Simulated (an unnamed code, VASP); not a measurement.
Two plane-wave programs on NiO

```
CELL_PARAMETERS angstrom
1.43814 0.83031 2.33081
-1.43814 0.83031 2.33081
0.00000 -4.98186 0.00000
ATOMIC_POSITIONS crystal
Ni 0.00000 0.00000 0.00000
Ni 0.50000 0.50000 0.50000
O 0.75000 0.75000 0.25000
O 0.25000 0.25000 0.75000
```

Alike in both runs: functional PBE; k mesh 10 × 10 × 6; occupations gaussian, width 0.05 eV; collinear spin; Hubbard terms Ni d U = 6.2 eV.

The unnamed code relaxed the structure, and its values are those at the end. VASP's run is a single point on that final structure, the one shown.

|  | VASP | unnamed code |
| --- | --- | --- |
| version | VASP 6.6.1 | unnamed code |
| potentials or method | VASP PAW PBE potentials, release 64 (Ni, O) | scalar-relativistic, plane waves, PAW |
| plane-wave cutoff (eV) | 520 | 420 |
| valence electrons in the cell | 32 | 48 |

The unnamed code gave:

- gap on the k mesh at the Fermi level (eV): 3.56
- least direct gap on the mesh (eV): 4.05
- pressure (GPa): 34.5
- net moment per atom (μB): 0.00
- size of the moment on the site where the two differ most (μB): 1.63

Problem. Which values does VASP return?

Solution. gap on the k mesh at the Fermi level (eV): 3.74; least direct gap on the mesh (eV): 4.18; pressure (GPa): 20.1; net moment per atom (μB): 0.00; size of the moment on the site where the two differ most (μB): 1.73.

Site moments also hang on the region over which each program counts them. The programs project onto different local orbitals, so the same U acts differently, and such runs can settle in different states. VASP's potentials hold 32 valence electrons a cell and the unnamed code's 48, so a difference there can come from the potentials and not from the codes. The unnamed code's warnings: anti translation declined, stress scf threshold loose.

How long it took:

|  | unnamed code | VASP |
| --- | --- | --- |
| wall time | 36 s | not given |
| run on | 2 threads | 1 core |
| processor | Arm Neoverse V1 | Intel Xeon 6975P-C (Granite Rapids) |
| launch command | `dft run input.yaml --threads 2 --pin off --max-ram 5120MiB --backend cpu --events-out ev --progress --plain --runs-dir out` | `mpirun -np 1 vasp_std > vasp.out` |

Each run was timed once on a host shared with other jobs, which can slow it. The unnamed code's time covers its whole relaxation, of 2 steps. The unnamed code was a development build.
